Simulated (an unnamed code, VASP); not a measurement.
## ZnS in VASP and in the unnamed code

```xyz
4
Lattice="3.8067 0.0000 0.0000 -1.9034 3.2967 0.0000 0.0000 0.0000 6.2457" Properties=species:S:1:pos:R:3 pbc="T T T"
Zn   -0.4500    2.1978   -0.4163
Zn    1.9034    1.0989    3.1565
S     0.0000    2.1978    2.3710
S     1.9034    1.0989    5.4938
```

Alike in both runs: task single point; functional r2SCAN; k mesh 6 × 6 × 4; occupations gaussian, width 0.05 eV; no spin polarisation.

|  | VASP | unnamed code |
| --- | --- | --- |
| version | VASP 6.6.1 | unnamed code |
| potentials or method | VASP PAW PBE potentials, release 64 (Zn, S) | scalar-relativistic, plane waves, PAW |
| plane-wave cutoff (eV) | 520 | 500 |
| valence electrons in the cell | 36 | 36 |

```tsv
	VASP	unnamed code	unnamed code less VASP
gap on the k mesh at the Fermi level (eV)	2.29	2.30	+0.002
least direct gap on the mesh (eV)	2.29	2.30	+0.002
pressure (GPa)	9.2	9.0	-0.23
traceless stress, the component that is largest in VASP (GPa)	14.41	14.13	-0.275
rms of the force components (eV/Å)	3.478	3.421	-0.0567
```

VASP's potentials were made for PBE, not for r2SCAN. Atom by atom the forces differ by 0.057 eV/Å (rms over components). The functional is the same, so the differences come from potentials, cutoffs and numerics.

How long it took:

|  | VASP | unnamed code |
| --- | --- | --- |
| wall time | not given | 18 s |
| run on | 1 core | 2 threads |
| processor | Intel Xeon 6975P-C (Granite Rapids) | Arm Neoverse V2 |
| launch command | `mpirun -np 1 vasp_std > vasp.out` | `dft run input.yaml --threads 2 --pin off --max-ram 5120MiB --backend cpu --events-out ev --progress --plain --runs-dir out` |

Each time is that of a single run on a shared host, so it is rough. A time includes anything else that the run computed. The unnamed code was a development build. These times show the scale of the cost.
